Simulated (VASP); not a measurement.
# BaO (Fm-3m) in VASP: notebook

Runs on BaO. Level: LDA. Tasks: single point.

Everything below comes from runs of VASP 6.6.1. Logs are shortened: lines on timing, memory, paths and dates and some standing lists are left out, and cuts for length are marked.

### 1 The cell of the first run

Symmetry: Fm-3m, No. 225, cubic system. The conventional cell has a = 5.463 Å, b = 5.463 Å, c = 5.463 Å, α = 90.00°, β = 90.00°, γ = 90.00°. Ba (site symmetry m-3m) has 6 O at 2.73 Å within 3.6 Å. O (site symmetry m-3m) has 6 Ba at 2.73 Å within 3.6 Å.

### 2 Single point, LDA (volume scaled by 0.98)

INCAR

```
PREC = Accurate
ENCUT = 600
EDIFF = 1E-6
ISMEAR = -1
SIGMA = 0.05
LREAL = False
LASPH = True
NELM = 120
ALGO = Normal
ISIF = 2
LWAVE = False
LCHARG = False
GGA = CA
NBANDS = 15
GGA_COMPAT = False
```

KPOINTS

```
regular mesh
0
Gamma
  8 8 8
```

POSCAR

```
BaO
1.0
    0.0000000000      2.7315430680      2.7315430680
    2.7315430680      0.0000000000      2.7315430680
    2.7315430680      2.7315430680      0.0000000000
Ba O
1 1
Direct
    0.0000000000      0.0000000000      0.0000000000
    0.5000000000      0.5000000000      0.5000000000
```

Potentials or basis: VASP PAW LDA potentials, release 64 (Ba_sv, O).

Run with:

```
$ cat potpaw_LDA.64/Ba_sv/POTCAR potpaw_LDA.64/O/POTCAR > POTCAR
$ mpirun -np 1 vasp_std > vasp.out
```

OUTCAR:

```text
PREC = Accurate
   ENCUT = 600
   EDIFF = 1E-6
   ISMEAR = -1
   LREAL = False
   LASPH = True
   NELM = 120
   ISIF = 2
   GGA = CA

 ion  position               nearest neighbor table
   1  0.000  0.000  0.000-   2 2.73   2 2.73   2 2.73   2 2.73   2 2.73   2 2.73
   2  0.500  0.500  0.500-   1 2.73   1 2.73   1 2.73   1 2.73   1 2.73   1 2.73

  LATTYP: Found a face centered cubic cell.
 ALAT       =     5.4630861360

  Lattice vectors:

 A1 = (   0.0000000000,   2.7315430680,   2.7315430680)
 A2 = (   2.7315430680,   0.0000000000,   2.7315430680)
 A3 = (   2.7315430680,   2.7315430680,   0.0000000000)

Analysis of symmetry for initial positions (statically):
=====================================================================
 Subroutine PRICEL returns:
 Original cell was already a primitive cell.

 Routine SETGRP: Setting up the symmetry group for a
 face centered cubic supercell.

 Subroutine GETGRP returns: Found 48 space group operations
 (whereof 48 operations were pure point group operations)
 out of a pool of 48 trial point group operations.

The static configuration has the point symmetry O_h .

Analysis of symmetry for dynamics (positions and initial velocities):
=====================================================================
 Subroutine PRICEL returns:
 Original cell was already a primitive cell.

 Routine SETGRP: Setting up the symmetry group for a
 face centered cubic supercell.

 Subroutine GETGRP returns: Found 48 space group operations
 (whereof 48 operations were pure point group operations)
 out of a pool of 48 trial point group operations.

The dynamic configuration has the point symmetry O_h .

 Subroutine INISYM returns: Found 48 space group operations
 (whereof 48 operations are pure point group operations),
 and found     1 'primitive' translations

----------------------------------------------------------------------------------------

                                     Primitive cell

  volume of cell :      40.7619

  direct lattice vectors                    reciprocal lattice vectors
     0.000000000  2.731543068  2.731543068    -0.183046720  0.183046720  0.183046720
     2.731543068  0.000000000  2.731543068     0.183046720 -0.183046720  0.183046720
     2.731543068  2.731543068  0.000000000     0.183046720  0.183046720 -0.183046720

  length of vectors
     3.862985253  3.862985253  3.862985253     0.317046220  0.317046220  0.317046220

  position of ions in fractional coordinates (direct lattice)
     0.000000000  0.000000000  0.000000000
     0.500000000  0.500000000  0.500000000

  ion indices of the primitive-cell ions
   primitive index   ion index
                 1           1
                 2           2

----------------------------------------------------------------------------------------

 KPOINTS: regular mesh

Automatic generation of k-mesh.
 Grid dimensions read from file:
 generate k-points for:    8    8    8

 Generating k-lattice:

  Cartesian coordinates                     Fractional coordinates (reciprocal lattice)
    -0.022880840  0.022880840  0.022880840     0.125000000  0.000000000  0.000000000
     0.022880840 -0.022880840  0.022880840     0.000000000  0.125000000  0.000000000
     0.022880840  0.022880840 -0.022880840     0.000000000  0.000000000  0.125000000

  Length of vectors
     0.039630777  0.039630777  0.039630777

  Shift w.r.t. Gamma in fractional coordinates (k-lattice)
     0.000000000  0.000000000  0.000000000

 Subroutine IBZKPT returns following result:
 ===========================================

 Found     29 irreducible k-points:

 Following reciprocal coordinates:
            Coordinates               Weight
  0.000000  0.000000  0.000000      1.000000
  0.125000  0.000000  0.000000      8.000000
  0.250000  0.000000  0.000000      8.000000
  0.375000  0.000000  0.000000      8.000000
  0.500000  0.000000  0.000000      4.000000
  0.125000  0.125000  0.000000      6.000000
[... 16 lines left out ...]
  0.500000  0.250000  0.125000     48.000000
 -0.375000  0.250000  0.125000     24.000000
 [... further k-points ...]
   k-points           NKPTS =     29   k-points in BZ     NKDIM =     29   number of bands    NBANDS=     15
   number of dos      NEDOS =    301   number of ions     NIONS =      2
   total plane-waves  NPLWV =  32768
   dimension x,y,z NGX =    32 NGY =   32 NGZ =   32
   dimension x,y,z NGXF=    64 NGYF=   64 NGZF=   64
   ions per type =               1   1
   NGX,Y,Z   is equivalent  to a cutoff of  13.77, 13.77, 13.77 a.u.
   NGXF,Y,Z  is equivalent  to a cutoff of  27.54, 27.54, 27.54 a.u.
 SYSTEM =  unknown system
   PREC   = accura    normal or accurate (medium, high low for compatibility)
   ISTART =      0    job   : 0-new  1-cont  2-samecut
   ICHARG =      2    charge: 1-file 2-atom 10-const
   ISPIN  =      1    spin polarized calculation?
   LNONCOLLINEAR =      F non collinear calculations
   LSORBIT =      F    spin-orbit coupling
   LASPH  =      T    aspherical Exc in radial PAW
   ENCUT  =  600.0 eV  44.10 Ry    6.64 a.u.   7.72  7.72  7.72*2*pi/ulx,y,z
   NELM   =    120;   NELMIN=  2; NELMDL= -5     # of ELM steps
   EDIFF  = 0.1E-05   stopping-criterion for ELM
   LREAL  =      F    real-space projection
   EDIFFG = 0.1E-04   stopping-criterion for IOM
   NSW    =      0    number of steps for IOM
   IBRION =     -1    ionic relax: 0-MD 1-quasi-New 2-CG
   NFREE  =      0    steps in history (QN), initial steepest desc. (CG)
   ISIF   =      2    stress and relaxation
   ISYM   =      2    0-nonsym 1-usesym 2-fastsym
   POTIM  = 0.5000    time-step for ionic-motion
   TEBEG  =    0.0;   TEEND  =   0.0 temperature during run
   PSTRESS=    0.0 pullay stress
   NELECT =      16.0000    total number of electrons
   NUPDOWN=      -1.0000    fix difference up-down
   EMIN   =  10.00;   EMAX   =-10.00  energy-range for DOS
   EFERMI =   0.00;   METHOD = LEGACY
   ISMEAR =    -1;   SIGMA  =   0.05  broadening in eV -4-tet -1-fermi 0-gaus
   EFERMI_NEDOS =   21; number of points for ismear=-14 and -15
   IALGO  =     38    algorithm
   IMIX   =      4    mixing-type and parameters
     AMIX     =   0.40;   BMIX     =  1.00
     AMIX_MAG =   1.60;   BMIX_MAG =  1.00
  volume/ion in A,a.u.               =      20.38       137.54
  Fermi-wavevector in a.u.,A,eV,Ry     =   1.198662  2.265143 19.548726  1.436791
  Thomas-Fermi vector in A             =   2.334545
   LORBIT       =      0    0 simple, 1 ext, 2 COOP (PROOUT), +10 PAW based schemes
   GGA     = CA    functional components
   LHFCALC =     F    Hartree Fock is set to
   AEXX    =    0.0000 exact exchange contribution
   IVDW    =     0    specifies the selected vdW correction
   LEPSILON=     F    determine dielectric tensor
   LRPA    =     F    only Hartree local field effects (RPA)
 non-spin polarized calculation
  energy-cutoff  :      600.00
  volume of cell :       40.76
 maximum number of plane-waves:      1380
   NGX = 15   NGY = 15   NGZ = 15

 number of electron      15.9999997 magnetization

 Free energy of the ion-electron system (eV)
  ---------------------------------------------------
  ext. energy  EPLUGINS =         0.00000000
  ---------------------------------------------------
  free energy    TOTEN  =       -13.11150824 eV

  energy without entropy =      -13.11150824  energy(sigma->0) =      -13.11150824

 E-fermi :   2.6907     XC(G=0): -10.2580

 val. band max:        1.8423147486   @ k =   0.5000   0.5000   0.0000
 cond. band min:       3.5077553531   @ k =   0.5000   0.5000   0.0000
 fundamental gap:      1.6654406045
 Fermi energy:         2.6907129269

 k-point     1 :       0.0000    0.0000    0.0000
  band No.  band energies     occupation
      1     -23.9310      2.00000
      2     -12.9828      2.00000
      3      -8.3552      2.00000
      4      -8.3552      2.00000
      5      -8.3552      2.00000
      6       1.3622      2.00000
      7       1.3622      2.00000
      8       1.3622      2.00000
      9       5.3367      0.00000
     10       6.4056      0.00000
     11       6.4056      0.00000
     12       6.4056      0.00000
     13       8.8275      0.00000
     14       8.8275      0.00000
     15      11.5313      0.00000

 k-point     2 :       0.1250    0.0000    0.0000
  band No.  band energies     occupation
      1     -23.8869      2.00000
      2     -13.1156      2.00000
      3      -8.3876      2.00000
      4      -8.3756      2.00000
      5      -8.3756      2.00000
      6       0.9995      2.00000
      7       1.1417      2.00000
      8       1.1417      2.00000
      9       5.9885      0.00000
     10       6.2842      0.00000
     11       6.7141      0.00000
     12       6.7141      0.00000
     13       9.2599      0.00000
     14       9.2599      0.00000
     15      12.5617      0.00000

 k-point     3 :       0.2500    0.0000    0.0000
  band No.  band energies     occupation
      1     -23.7773      2.00000
      2     -13.4355      2.00000
      3      -8.4598      2.00000
      4      -8.4236      2.00000
      5      -8.4236      2.00000
      6       0.3252      2.00000
      7       0.6752      2.00000
      8       0.6752      2.00000
      9       6.1671      0.00000
     10       7.5523      0.00000
     11       7.5523      0.00000
     12       7.6524      0.00000
     13      10.3248      0.00000
     14      10.3248      0.00000
     15      14.7957      0.00000
[... 343 lines left out ...]
 k-point    23 :       0.5000    0.2500    0.1250
  band No.  band energies     occupation
      1     -23.6076      2.00000
      2     -13.6284      2.00000
      3      -9.0680      2.00000
      4      -8.8948      2.00000
      5      -8.4734      2.00000
      6       0.1984      2.00000
      7       0.4789      2.00000
      8       1.1769      2.00000
      9       5.8086      0.00000
     10       7.8147      0.00000
     11       9.3231      0.00000
     12       9.4568      0.00000
     13      11.5856      0.00000
     14      13.0632      0.00000
     15      14.7196      0.00000

 k-point    24 :      -0.3750    0.2500    0.1250
  band No.  band energies     occupation
      1     -23.5692      2.00000
      2     -13.6896      2.00000
      3      -9.0919      2.00000
      4      -9.0672      2.00000
      5      -8.4593      2.00000
      6       0.0765      2.00000
      7       0.7762      2.00000
      8       0.8394      2.00000
      9       6.5919      0.00000
     10       7.2169      0.00000
     11       9.8195      0.00000
     12       9.8934      0.00000
     13      12.1999      0.00000
     14      13.7811      0.00000
     15      14.1169      0.00000

 [... further k-points ...]
[... 5 lines left out ...]
  --------------------------------------------------------------------------------------
  -------------------------------------------------------------------------------------
  Total        0.1838030      0.1838030      0.1838030      0.0000000      0.0000000      0.0000000
  in kB        7.2245212      7.2245212      7.2245212      0.0000000      0.0000000      0.0000000
  external PRESSURE =       7.2245212 kB  Pullay stress =       0.0000000 kB

 VOLUME and BASIS-vectors are now :
 -----------------------------------------------------------------------------
  energy-cutoff  :      600.00
  volume of cell :       40.76
      direct lattice vectors                 reciprocal lattice vectors
     0.000000000  2.731543068  2.731543068    -0.183046720  0.183046720  0.183046720
     2.731543068  0.000000000  2.731543068     0.183046720 -0.183046720  0.183046720
     2.731543068  2.731543068  0.000000000     0.183046720  0.183046720 -0.183046720

 POSITION                                       TOTAL-FORCE (eV/Angst)
 -----------------------------------------------------------------------------------
      0.00000      0.00000      0.00000         0.000000      0.000000      0.000000
      2.73154      2.73154      2.73154        -0.000000     -0.000000     -0.000000
 -----------------------------------------------------------------------------------
    total drift:                                0.000000     -0.000000      0.000000

  FREE ENERGIE OF THE ION-ELECTRON SYSTEM (eV)
  ---------------------------------------------------
  free  energy   TOTEN  =       -13.1115082382 eV

  energy  without entropy=      -13.1115082364  energy(sigma->0) =      -13.11150824
```

It took 7 s on 1 thread of Intel Xeon 6975P-C (Granite Rapids), shared host; peak memory 0.16 GiB.

What came out:

```
Free energy            : -13.1115 eV
Pressure               : 0.7 GPa
Band gap on the k mesh : 1.67 eV, direct
```

Caveat: spin-orbit coupling is left out, which moves the levels of the heavy elements. A k mesh can miss the band edges.

### 3 Single point, LDA (volume scaled by 1.02)

INCAR

```
PREC     = Accurate       # precision mode
ENCUT    = 600            # plane-wave cutoff, eV
EDIFF    = 1E-6           # SCF threshold, eV
ISMEAR   = -1             # smearing method
SIGMA    = 0.05           # smearing width, eV
LREAL    = F              # projectors in reciprocal space
LASPH    = T              # aspherical terms in the spheres
NELM     = 120            # most SCF steps
ALGO     = Normal         # electronic algorithm
ISIF     = 2              # what is computed and relaxed
LWAVE    = F              # write WAVECAR
LCHARG   = F              # write CHGCAR
GGA      = CA             # functional
NBANDS   = 15             # bands
GGA_COMPAT= F
```

KPOINTS

```
Automatic mesh
0
Gamma
  8 8 8
```

POSCAR

```
BaO
1.0
    0.0000000000      2.7682124513      2.7682124513
    2.7682124513      0.0000000000      2.7682124513
    2.7682124513      2.7682124513      0.0000000000
Ba O
1 1
Direct
    0.0000000000      0.0000000000      0.0000000000
    0.5000000000      0.5000000000      0.5000000000
```

Potentials or basis: VASP PAW LDA potentials, release 64 (Ba_sv, O).

Run with:

```
$ cat potpaw_LDA.64/Ba_sv/POTCAR potpaw_LDA.64/O/POTCAR > POTCAR
$ mpirun -np 1 vasp_std > vasp.out
```

It took 6.9 s on 1 thread of Intel Xeon 6975P-C (Granite Rapids), shared host; peak memory 0.16 GiB.

Results (log left out):

```
Free energy            : -13.1033 eV
Pressure               : -2.5 GPa
Band gap on the k mesh : 1.82 eV, direct
```

Levels at points of the mesh, in eV from the valence-band top:
```csv
k point,band 4,band 5,band 6,band 7,band 8,band 9,band 10,band 11,band 12,band 13
"(0.00, 0.00, 0.00)",-10.26,-10.26,-0.37,-0.37,-0.37,3.33,4.60,4.60,4.60,6.92
"(0.50, 0.00, 0.00)",-10.38,-10.38,-2.09,-1.52,-1.52,4.83,7.13,7.13,7.97,10.56
"(0.50, 0.50, 0.00)",-10.86,-10.86,-0.17,-0.17,0.00,1.82,5.95,8.93,9.17,9.82
```

Caveat: spin-orbit coupling is left out, which moves the levels of the heavy elements.

### 4 Single point, LDA (volume scaled by 1.04)

INCAR

```
SYSTEM = BaO
  ALGO = Normal
  EDIFF = 1E-6
  ENCUT = 600
  GGA_COMPAT = .False.
  ISIF = 2
  ISMEAR = -1
  LASPH = .True.
  LCHARG = .False.
  LREAL = .False.
  LWAVE = .False.
  NBANDS = 15
  NELM = 120
  PREC = Accurate
  SIGMA = 0.05
```

KPOINTS

```
k-points
0
Gamma
  8 8 8
  0 0 0
```

POSCAR

```
BaO
1.0
    0.0000000000      2.7861883605      2.7861883605
    2.7861883605      0.0000000000      2.7861883605
    2.7861883605      2.7861883605      0.0000000000
Ba O
1 1
Direct
    0.0000000000      0.0000000000      0.0000000000
    0.5000000000      0.5000000000      0.5000000000
```

Potentials or basis: VASP PAW LDA potentials, release 64 (Ba_sv, O).

Run with:

```
$ cat potpaw_LDA.64/Ba_sv/POTCAR potpaw_LDA.64/O/POTCAR > POTCAR
$ mpirun -np 1 vasp_std > vasp.out
```

OUTCAR:

```text
SYSTEM = BaO
   EDIFF = 1E-6
   ENCUT = 600
   ISIF = 2
   ISMEAR = -1
   LASPH = .True.
   LREAL = .False.
   NELM = 120
   PREC = Accurate

 ion  position               nearest neighbor table
   1  0.000  0.000  0.000-   2 2.79   2 2.79   2 2.79   2 2.79   2 2.79   2 2.79
   2  0.500  0.500  0.500-   1 2.79   1 2.79   1 2.79   1 2.79   1 2.79   1 2.79

  LATTYP: Found a face centered cubic cell.
 ALAT       =     5.5723767210

  Lattice vectors:

 A1 = (   0.0000000000,   2.7861883605,   2.7861883605)
 A2 = (   2.7861883605,   0.0000000000,   2.7861883605)
 A3 = (   2.7861883605,   2.7861883605,   0.0000000000)

Analysis of symmetry for initial positions (statically):
=====================================================================
 Subroutine PRICEL returns:
 Original cell was already a primitive cell.

 Routine SETGRP: Setting up the symmetry group for a
 face centered cubic supercell.

 Subroutine GETGRP returns: Found 48 space group operations
 (whereof 48 operations were pure point group operations)
 out of a pool of 48 trial point group operations.

The static configuration has the point symmetry O_h .

Analysis of symmetry for dynamics (positions and initial velocities):
=====================================================================
 Subroutine PRICEL returns:
[... 169 lines left out ...]
      5      -8.8852      2.00000
      6       1.0883      2.00000
      7       1.0883      2.00000
      8       1.0883      2.00000
      9       4.6596      0.00000
     10       6.0207      0.00000
     11       6.0207      0.00000
     12       6.0207      0.00000
     13       8.2896      0.00000
     14       8.2896      0.00000
[... 401 lines left out ...]
      2     -13.7992      2.00000
      3      -9.5023      2.00000
      4      -9.4881      2.00000
      5      -8.9852      2.00000
      6      -0.1161      2.00000
      7       0.4924      2.00000
      8       0.5677      2.00000
      9       6.1392      0.00000
     10       6.7391      0.00000
     11       9.1235      0.00000
     12       9.1867      0.00000
     13      11.3765      0.00000
     14      12.9331      0.00000
     15      13.1990      0.00000

 [... further k-points ...]
[... 5 lines left out ...]
  --------------------------------------------------------------------------------------
  -------------------------------------------------------------------------------------
  Total       -1.0398350     -1.0398350     -1.0398350     -0.0000000      0.0000000     -0.0000000
  in kB      -38.5135546    -38.5135546    -38.5135546     -0.0000000      0.0000000     -0.0000000
  external PRESSURE =     -38.5135546 kB  Pullay stress =       0.0000000 kB

 VOLUME and BASIS-vectors are now :
 -----------------------------------------------------------------------------
  energy-cutoff  :      600.00
  volume of cell :       43.26
      direct lattice vectors                 reciprocal lattice vectors
     0.000000000  2.786188361  2.786188361    -0.179456639  0.179456639  0.179456639
     2.786188361  0.000000000  2.786188361     0.179456639 -0.179456639  0.179456639
     2.786188361  2.786188361  0.000000000     0.179456639  0.179456639 -0.179456639

 POSITION                                       TOTAL-FORCE (eV/Angst)
 -----------------------------------------------------------------------------------
      0.00000      0.00000      0.00000         0.000000     -0.000000     -0.000000
      2.78619      2.78619      2.78619        -0.000000      0.000000      0.000000
 -----------------------------------------------------------------------------------
    total drift:                                0.000000     -0.000000      0.000000

  FREE ENERGIE OF THE ION-ELECTRON SYSTEM (eV)
  ---------------------------------------------------
  free  energy   TOTEN  =       -13.0874582753 eV

  energy  without entropy=      -13.0874582751  energy(sigma->0) =      -13.08745828
```

Run time: 6.8 s. Hardware: 1 thread of Intel Xeon 6975P-C (Granite Rapids), shared host; peak memory 0.16 GiB.

Results:

```
Free energy            : -13.0875 eV
Pressure               : -3.9 GPa
Band gap on the k mesh : 1.89 eV, direct
```

Caveat: spin-orbit coupling is left out, which moves the levels of the heavy elements. A k mesh can miss the band edges.

### 5 Overview

```tsv
cell	gap on the mesh (eV)	pressure (GPa)
a = 3.863 Å, angles 60.0°, 2 atoms	1.67	0.7
a = 3.915 Å, angles 60.0°, 2 atoms	1.82	-2.5
a = 3.940 Å, angles 60.0°, 2 atoms	1.89	-3.9
```

Alike in all rows: task single point; level LDA; potentials or basis VASP PAW LDA potentials, release 64 (Ba_sv, O); no spin polarisation; k mesh 8 × 8 × 8; cutoff (eV) 600; smearing fermi-dirac 0.05 eV.

Caveats: spin-orbit coupling is left out, which moves the levels of the heavy elements.

Absolute energies hang on the potentials; compare differences alone.
